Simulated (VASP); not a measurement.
# SnTe (Fm-3m) in VASP: notebook

SnTe is run at these levels: LDA; tasks: relaxation of cell and atoms, single point.

Program: VASP 6.6.1. These are calculated values, not measurements. Logs are shortened: lines on timing, memory, paths and dates and some standing lists are left out, and cuts for length are marked.

### 1 The cell of the first run

Symmetry: Fm-3m, No. 225, cubic system. The conventional cell has a = 6.236 Å, b = 6.236 Å, c = 6.236 Å, α = 90.00°, β = 90.00°, γ = 90.00°. Sn (site symmetry m-3m) has 6 Te at 3.12 Å within 4.1 Å. Within 4.1 Å of Te (site symmetry m-3m) lie 6 Sn at 3.12 Å.

### 2 Relaxation of cell and atoms, LDA

Contents of INCAR:

```
SYSTEM = SnTe
PREC = Accurate
ENCUT = 500
EDIFF = 1E-7
ISMEAR = 0
SIGMA = 0.01
LREAL = .False.
LASPH = .True.
NELM = 120
ALGO = Normal
ISIF = 3
LWAVE = .False.
LCHARG = .False.
GGA = CA
IBRION = 2
NSW = 100
EDIFFG = -0.002
GGA_COMPAT = .False.
NELMIN = 4
```

Contents of KPOINTS:

```
regular mesh
0
Gamma
  10 10 10
  0 0 0
```

Contents of POSCAR:

```
SnTe
1.0
    0.0000000000      3.1179263554      3.1179263554
    3.1179263554      0.0000000000      3.1179263554
    3.1179263554      3.1179263554      0.0000000000
Sn Te
1 1
Direct
    0.0000000000      0.0000000000      0.0000000000
    0.5000000000      0.5000000000      0.5000000000
```

Potentials or basis: VASP PAW LDA potentials, release 64 (Sn_d, Te).

The run is started by

```sh
$ cat potpaw_LDA.64/Sn_d/POTCAR potpaw_LDA.64/Te/POTCAR > POTCAR
$ mpirun -np 1 vasp_std > vasp.out
```

OUTCAR:

```text
SYSTEM = SnTe
   PREC = Accurate
   ENCUT = 500
   EDIFF = 1E-7
   ISMEAR = 0
   LREAL = .False.
   LASPH = .True.
   NELM = 120
   ISIF = 3
   GGA = CA
   IBRION = 2
   NSW = 100
   EDIFFG = -0.002
   NELMIN = 4

 ion  position               nearest neighbor table
   1  0.000  0.000  0.000-   2 3.12   2 3.12   2 3.12   2 3.12   2 3.12   2 3.12
   2  0.500  0.500  0.500-   1 3.12   1 3.12   1 3.12   1 3.12   1 3.12   1 3.12

  LATTYP: Found a face centered cubic cell.
 ALAT       =     6.2358527108

  Lattice vectors:

 A1 = (   0.0000000000,   3.1179263554,   3.1179263554)
 A2 = (   3.1179263554,   0.0000000000,   3.1179263554)
 A3 = (   3.1179263554,   3.1179263554,   0.0000000000)

Analysis of symmetry for initial positions (statically):
=====================================================================
 Subroutine PRICEL returns:
 Original cell was already a primitive cell.

 Routine SETGRP: Setting up the symmetry group for a
 face centered cubic supercell.

 Subroutine GETGRP returns: Found 48 space group operations
 (whereof 48 operations were pure point group operations)
 out of a pool of 48 trial point group operations.

The static configuration has the point symmetry O_h .

Analysis of symmetry for dynamics (positions and initial velocities):
=====================================================================
 Subroutine PRICEL returns:
 Original cell was already a primitive cell.

 Routine SETGRP: Setting up the symmetry group for a
 face centered cubic supercell.

 Subroutine GETGRP returns: Found 48 space group operations
 (whereof 48 operations were pure point group operations)
 out of a pool of 48 trial point group operations.

The dynamic configuration has the point symmetry O_h .

 Subroutine INISYM returns: Found 48 space group operations
 (whereof 48 operations are pure point group operations),
 and found     1 'primitive' translations

----------------------------------------------------------------------------------------

                                     Primitive cell

  volume of cell :      60.6216

  direct lattice vectors                    reciprocal lattice vectors
     0.000000000  3.117926355  3.117926355    -0.160362992  0.160362992  0.160362992
     3.117926355  0.000000000  3.117926355     0.160362992 -0.160362992  0.160362992
[... 148 lines left out ...]
  energy-cutoff  :      500.00
  volume of cell :       60.62
      direct lattice vectors                 reciprocal lattice vectors
     0.000000000  3.117926355  3.117926355    -0.160362992  0.160362992  0.160362992
     3.117926355  0.000000000  3.117926355     0.160362992 -0.160362992  0.160362992
     3.117926355  3.117926355  0.000000000     0.160362992  0.160362992 -0.160362992

 POSITION                                       TOTAL-FORCE (eV/Angst)
 -----------------------------------------------------------------------------------
      0.00000      0.00000      0.00000         0.000000      0.000000      0.000000
      3.11793      3.11793      3.11793         0.000000     -0.000000     -0.000000
 -----------------------------------------------------------------------------------
    total drift:                                0.000000     -0.000000     -0.000000

  FREE ENERGIE OF THE ION-ELECTRON SYSTEM (eV)
  ---------------------------------------------------
  free  energy   TOTEN  =        -8.8324040937 eV

  energy  without entropy=       -8.8324040937  energy(sigma->0) =       -8.83240409

--------------------------------------- Ionic step        2  -------------------------------------------

 number of electron      20.0000007 magnetization

 Free energy of the ion-electron system (eV)
  ---------------------------------------------------
  ext. energy  EPLUGINS =         0.00000000
  ---------------------------------------------------
  free energy    TOTEN  =        -8.83241568 eV

  energy without entropy =       -8.83241568  energy(sigma->0) =       -8.83241568

 E-fermi :   7.1801     XC(G=0):  -9.8729

 val. band max:        7.0572930075   @ k =   0.5000   0.0000   0.0000
 cond. band min:       7.2647363784   @ k =   0.5000   0.0000   0.0000
 fundamental gap:      0.2074433709
 Fermi energy:         7.1800683401

 k-point     1 :       0.0000    0.0000    0.0000
  band No.  band energies     occupation
      1     -14.6815      2.00000
      2     -14.6815      2.00000
      3     -14.6705      2.00000
      4     -14.6705      2.00000
      5     -14.6705      2.00000
      6      -5.9210      2.00000
      7       2.4568      2.00000
      8       4.9211      2.00000
      9       4.9211      2.00000
     10       4.9211      2.00000
     11      10.4772      0.00000
     12      10.4772      0.00000
     13      10.4772      0.00000
     14      11.8499      0.00000
[... 377 lines left out ...]
      1     -14.6971      2.00000
      2     -14.6780      2.00000
      3     -14.6734      2.00000
      4     -14.6610      2.00000
      5     -14.6606      2.00000
      6      -4.6601      2.00000
      7       0.1047      2.00000
      8       3.0190      2.00000
      9       3.6091      2.00000
     10       3.8323      2.00000
     11       9.7341      0.00000
     12      11.0429      0.00000
     13      11.1288      0.00000
     14      11.5390      0.00000

 [... further k-points ...]
[... 5 lines left out ...]
  --------------------------------------------------------------------------------------
  -------------------------------------------------------------------------------------
  Total        0.0005525      0.0005525      0.0005525      0.0000000     -0.0000000      0.0000000
  in kB        0.0145870      0.0145870      0.0145870      0.0000000     -0.0000000      0.0000000
  external PRESSURE =       0.0145870 kB  Pullay stress =       0.0000000 kB

 VOLUME and BASIS-vectors are now :
 -----------------------------------------------------------------------------
  energy-cutoff  :      500.00
  volume of cell :       60.69
      direct lattice vectors                 reciprocal lattice vectors
     0.000000000  3.119029853  3.119029853    -0.160306257  0.160306257  0.160306257
     3.119029853  0.000000000  3.119029853     0.160306257 -0.160306257  0.160306257
     3.119029853  3.119029853  0.000000000     0.160306257  0.160306257 -0.160306257

 POSITION                                       TOTAL-FORCE (eV/Angst)
 -----------------------------------------------------------------------------------
      3.11903      3.11903      0.00000        -0.000000     -0.000000      0.000000
      3.11903      3.11903      3.11903         0.000000      0.000000     -0.000000
 -----------------------------------------------------------------------------------
    total drift:                                0.000000     -0.000000     -0.000000

  FREE ENERGIE OF THE ION-ELECTRON SYSTEM (eV)
  ---------------------------------------------------
  free  energy   TOTEN  =        -8.8324156797 eV

  energy  without entropy=       -8.8324156797  energy(sigma->0) =       -8.83241568

 reached required accuracy - stopping structural energy minimisation
```

Wall time 34 s (1 thread of Intel Xeon 8481C, shared host); peak memory 0.18 GiB.

Results:

```
Free energy                           : -8.8324 eV
Relaxed volume                        : 30.34 Å³/atom
Relaxed cell                          : a = 4.411 Å, b = 4.411 Å, c = 4.411 Å, α = 60.00°, β = 60.00°, γ = 60.00°
Space group after relaxing (to 0.1 Å) : Fm-3m (No. 225)
Energy gained by relaxing             : 0.0 meV/atom
Ionic steps                           : 2
Pressure after relaxing               : 0.0 GPa
Band gap on the k mesh                : 0.21 eV
```

Final structure:
```
Sn Te
1.0
     0.00000    3.11903    3.11903
     3.11903    0.00000    3.11903
     3.11903    3.11903    0.00000
Sn Te
1 1
Direct
  0.00000 0.00000 0.00000
  0.50000 0.50000 0.50000
```

Caveat: semilocal functionals underestimate gaps, and a narrow one can read as zero; spin-orbit coupling is left out, which moves the levels of the heavy elements.

### 3 Single point, LDA

Contents of INCAR:

```
PREC = Accurate
ENCUT = 500
EDIFF = 1E-6
ISMEAR = 0
SIGMA = 0.01
LREAL = False
LASPH = True
NELM = 120
ALGO = Normal
ISIF = 2
LWAVE = False
LCHARG = False
GGA = CA
NBANDS = 17
GGA_COMPAT = False
```

Contents of KPOINTS:

```
Automatic mesh
0
Gamma
  10 10 10
```

POSCAR is that of step 2.

Potentials or basis: VASP PAW LDA potentials, release 64 (Sn_d, Te).

The run is started by

```sh
$ cat potpaw_LDA.64/Sn_d/POTCAR potpaw_LDA.64/Te/POTCAR > POTCAR
$ mpirun -np 1 vasp_std > vasp.out
```

Run time: 30 s. Hardware: 1 thread of Intel Xeon (Emerald Rapids), shared host; peak memory 0.18 GiB.

The run converged. Its results:

```
Free energy            : -8.8324 eV
Pressure               : 0.0 GPa
Band gap on the k mesh : 0.21 eV
```

Levels at points of the mesh, in eV from the valence-band top:
```
           k point  band 8  band 9  band 10  band 11  band 12  band 13
(0.00, 0.00, 0.00)   -2.14   -2.14    -2.14     3.42     3.42     3.42
(0.50, 0.00, 0.00)   -1.78   -1.78     0.00     0.21     0.36     0.36
(0.50, 0.50, 0.00)   -5.72   -3.81    -3.81     2.12     5.08     5.08
```

Caveat: semilocal functionals underestimate gaps, and a narrow one can read as zero; spin-orbit coupling is left out, which moves the levels of the heavy elements.

### 4 Relaxation of cell and atoms, LDA

This run uses another cell than the first one, of 32.33 Å³/atom.

Contents of INCAR:

```
SYSTEM = SnTe
ALGO = Normal
EDIFF = 1E-7
EDIFFG = -0.002
ENCUT = 500
GGA_COMPAT = .False.
IBRION = 2
ISIF = 3
ISMEAR = 0
LASPH = .True.
LCHARG = .False.
LREAL = .False.
LWAVE = .False.
NELM = 120
NELMIN = 4
NSW = 100
PREC = Accurate
SIGMA = 0.1
```

Contents of KPOINTS:

```
k-points
0
Gamma
  12 12 12
  0 0 0
```

Contents of POSCAR:

```
SnTe
1.0
    0.0000000000      3.1858130700      3.1858130700
    3.1858130700      0.0000000000      3.1858130700
    3.1858130700      3.1858130700      0.0000000000
Sn Te
1 1
Direct
    0.0000000000      0.0000000000      0.0000000000
    0.5000000000      0.5000000000      0.5000000000
```

The run is started by

```sh
$ cat potpaw_LDA.64/Sn_d/POTCAR potpaw_LDA.64/Te/POTCAR > POTCAR
$ mpirun -np 1 vasp_std > vasp.out
```

Wall time 2 min (1 thread of Intel Xeon 8481C, shared host); peak memory 0.22 GiB.

The run converged. Its results:

```
Free energy                           : -8.8334 eV
Relaxed volume                        : 30.35 Å³/atom
Relaxed cell                          : a = 4.411 Å, b = 4.411 Å, c = 4.411 Å, α = 60.00°, β = 60.00°, γ = 60.00°
Space group after relaxing (to 0.1 Å) : Fm-3m (No. 225)
Energy gained by relaxing             : 18.3 meV/atom
Ionic steps                           : 3
Pressure after relaxing               : 0.0 GPa
Band gap on the k mesh                : 0.21 eV
```

Step by step:
```tsv
step	energy change (eV)	largest force (eV/Å)	pressure (GPa)	volume (Å³)
1	0.0000	0.0000	-2.80	64.67
2	-0.0329	0.0000	1.03	59.52
3	-0.0366	0.0000	0.00	60.70
```

Final structure:
```cif
data_structure
_symmetry_space_group_name_H-M 'P 1'
_symmetry_Int_Tables_number 1
_cell_length_a 4.4112
_cell_length_b 4.4112
_cell_length_c 4.4112
_cell_angle_alpha 60.000
_cell_angle_beta 60.000
_cell_angle_gamma 60.000
_cell_volume 60.70
loop_
_atom_site_label
_atom_site_type_symbol
_atom_site_fract_x
_atom_site_fract_y
_atom_site_fract_z
_atom_site_occupancy
Sn1 Sn 0.00000 0.00000 0.00000 1
Te1 Te 0.50000 0.50000 0.50000 1
```

Levels at points of the mesh, in eV from the valence-band top:
```csv
k point,band 7,band 8,band 9,band 10,band 11,band 12,band 13,band 14
"(0.00, 0.00, 0.00)",-4.60,-2.14,-2.14,-2.14,3.42,3.42,3.42,4.79
"(0.50, 0.00, 0.00)",-8.48,-1.77,-1.77,0.00,0.21,0.36,0.36,7.87
"(0.50, 0.50, 0.00)",-6.51,-5.71,-3.81,-3.81,2.12,5.07,5.07,6.60
```

Caveat: semilocal functionals underestimate gaps, and a narrow one can read as zero; spin-orbit coupling is left out, which moves the levels of the heavy elements. A k mesh can miss the band edges.

### 5 Single point, LDA

This run uses another cell than the first one, of 32.33 Å³/atom.

Contents of INCAR:

```
SYSTEM = SnTe
  PREC = Accurate
  ENCUT = 500
  EDIFF = 1E-6
  ISMEAR = 0
  SIGMA = 0.1
  LREAL = .False.
  LASPH = .True.
  NELM = 120
  ALGO = Normal
  ISIF = 2
  LWAVE = .False.
  LCHARG = .True.
  GGA = CA
  LELF = .True.
  LVHAR = .True.
  NBANDS = 17
  GGA_COMPAT = .False.
```

Contents of KPOINTS:

```
regular mesh
0
Gamma
  6 6 6
  0 0 0
```

POSCAR is that of step 4.

The run is started by

```sh
$ cat potpaw_LDA.64/Sn_d/POTCAR potpaw_LDA.64/Te/POTCAR > POTCAR
$ mpirun -np 1 vasp_std > vasp.out
```

It took 33 s on 1 thread of Intel Xeon 8481C, shared host; peak memory 0.17 GiB.

It converged, with:

* Free energy: -8.7981 eV
* Pressure: -2.8 GPa
* Band gap on the k mesh: 0.03 eV

Levels at points of the mesh, in eV from the valence-band top:
```csv
k point,band 7,band 8,band 9,band 10,band 11,band 12,band 13,band 14
"(0.00, 0.00, 0.00)",-4.89,-2.00,-2.00,-2.00,3.25,3.25,3.25,4.87
"(0.50, 0.00, 0.00)",-8.17,-1.65,-1.65,0.00,0.03,0.42,0.42,7.68
"(0.50, 0.50, 0.00)",-6.50,-5.30,-3.53,-3.53,2.33,4.72,4.72,6.08
```

Caveat: semilocal functionals underestimate gaps, and a narrow one can read as zero; spin-orbit coupling is left out, which moves the levels of the heavy elements. A k mesh can miss the band edges.

### 6 Overview

| task | cell | k mesh | smearing | gap on the mesh (eV) | pressure (GPa) | relaxed volume (Å³/atom) |
| --- | --- | --- | --- | --- | --- | --- |
| relaxation of cell and atoms | relaxed from a = 4.409 Å, angles 60.0°, 2 atoms | 10 × 10 × 10 | gaussian 0.01 eV | 0.21 | 0.0 | 30.34 |
| single point | a = 4.409 Å, angles 60.0°, 2 atoms | 10 × 10 × 10 | gaussian 0.01 eV | 0.21 | 0.0 | - |
| relaxation of cell and atoms | relaxed from a = 4.505 Å, angles 60.0°, 2 atoms | 12 × 12 × 12 | gaussian 0.1 eV | 0.21 | 0.0 | 30.35 |
| single point | a = 4.505 Å, angles 60.0°, 2 atoms | 6 × 6 × 6 | gaussian 0.1 eV | 0.03 | -2.8 | - |

Alike in all rows: level LDA; potentials or basis VASP PAW LDA potentials, release 64 (Sn_d, Te); no spin polarisation; cutoff (eV) 500.

Caveats: semilocal functionals underestimate gaps, and a narrow one can read as zero; spin-orbit coupling is left out, which moves the levels of the heavy elements.

Absolute energies hang on the potentials; compare differences alone.
